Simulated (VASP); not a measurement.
CdSe:

```
Cd Se
1.0
     4.31278    0.00000    0.00000
    -2.15639    3.73498    0.00000
     0.00000    0.00000    7.03851
Cd Se
2 2
Direct
  0.66667 0.33333 0.00000
  0.33333 0.66667 0.50000
  0.66667 0.33333 0.37500
  0.33333 0.66667 0.87500
```

```yaml
Program: VASP 6.6.1
Task: relaxation of cell and atoms
Functional: PBE
Potentials_or_basis: VASP PAW PBE potentials, release 64 (Cd, Se)
Cutoff: 600 eV
k_mesh: 10 × 10 × 6
Occupations: gaussian, width 0.05 eV
Spin: no spin polarisation
```

At the start: pressure 2.7 GPa; volume 28.34 Å³/atom.

Task: Where does the relaxation end?

Result: Over 3 steps the energy falls by 12.4 meV/atom and the volume is 29.90 Å³/atom (+5.5 %); space group P6_3mc (No. 186, to 0.1 Å) before and after.

The path:
```
step  energy change (eV)  largest force (eV/Å)  pressure (GPa)  volume (Å³)
   1              0.0000                0.0217            2.69       113.38
   2             -0.0462                0.0049           -0.63       121.37
   3             -0.0498                0.0078           -0.01       119.59
```

Final structure:
```cif
data_structure
_symmetry_space_group_name_H-M 'P 1'
_symmetry_Int_Tables_number 1
_cell_length_a 4.3882
_cell_length_b 4.3882
_cell_length_c 7.1710
_cell_angle_alpha 90.000
_cell_angle_beta 90.000
_cell_angle_gamma 120.000
_cell_volume 119.59
loop_
_atom_site_label
_atom_site_type_symbol
_atom_site_fract_x
_atom_site_fract_y
_atom_site_fract_z
_atom_site_occupancy
Cd1 Cd 0.66667 0.33333 0.99988 1
Cd2 Cd 0.33333 0.66667 0.49988 1
Se1 Se 0.66667 0.33333 0.37512 1
Se2 Se 0.33333 0.66667 0.87512 1
```

Timing: the PBE cell relaxation behind this (4 atoms in its input) took 2.5 min of wall time on one MPI rank of Intel Xeon 6975P-C (Granite Rapids). Launch command: `mpirun -np 1 vasp_std > vasp.out`. The host was shared, so the time is rough.
